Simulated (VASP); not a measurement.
A run of VASP 6.6.1 is set up as follows.

File INCAR:

```
PREC     = Accurate       # precision mode
ENCUT    = 400            # plane-wave cutoff, eV
EDIFF    = 1E-6           # SCF threshold, eV
ISMEAR   = 0              # smearing method
SIGMA    = 0.1            # smearing width, eV
LREAL    = F              # projectors in reciprocal space
LASPH    = T              # aspherical terms in the spheres
NELM     = 120            # most SCF steps
ALGO     = Normal         # electronic algorithm
ISIF     = 2              # what is computed and relaxed
LWAVE    = F              # write WAVECAR
LCHARG   = F              # write CHGCAR
LDIPOL   = T            
IDIPOL   = 3            
DIPOL    = 0.5 0.5 0.500
GGA      = PE             # functional
IVDW     = 12             # dispersion correction
NBANDS   = 18             # bands
GGA_COMPAT= F            
NELMDL   = -8
```

KPOINTS

```
Automatic mesh
0
Gamma
  12 12 1
```

POSCAR

```
HfTe2
1.0
    3.5920000000      0.0000000000      0.0000000000
   -1.7960000000      3.1107632504      0.0000000000
    0.0000000000      0.0000000000     32.0000000000
Hf Te
1 2
Direct
    0.0000000000      0.0000000000      0.5000000000
    0.3333333333      0.6666666667      0.5502656250
    0.6666666667      0.3333333333      0.4497343750
```

Potentials or basis: VASP PAW PBE potentials, release 64 (Hf_pv, Te).

The run is started by

```bash
$ cat potpaw_PBE.64/Hf_pv/POTCAR potpaw_PBE.64/Te/POTCAR > POTCAR
$ mpirun -np 1 vasp_std > vasp.out
```

(1) What does it give for the dispersion energy per atom?

(2) Estimate the band gap on the k mesh.

(3) Predict the largest force.

## Answers

(1) -0.375 eV.

(2) zero (bands 11 and 12 overlap by 1.20 eV).

(3) 4.538 eV/Å.

Caveat: spin-orbit coupling is left out, which moves the levels of the heavy elements.

Run time: the PBE+D3(BJ) single point behind this (3 atoms in its input) took 3.1 min (wall time) on one MPI rank of Intel Xeon 8481C. The host was shared, so the time is rough.
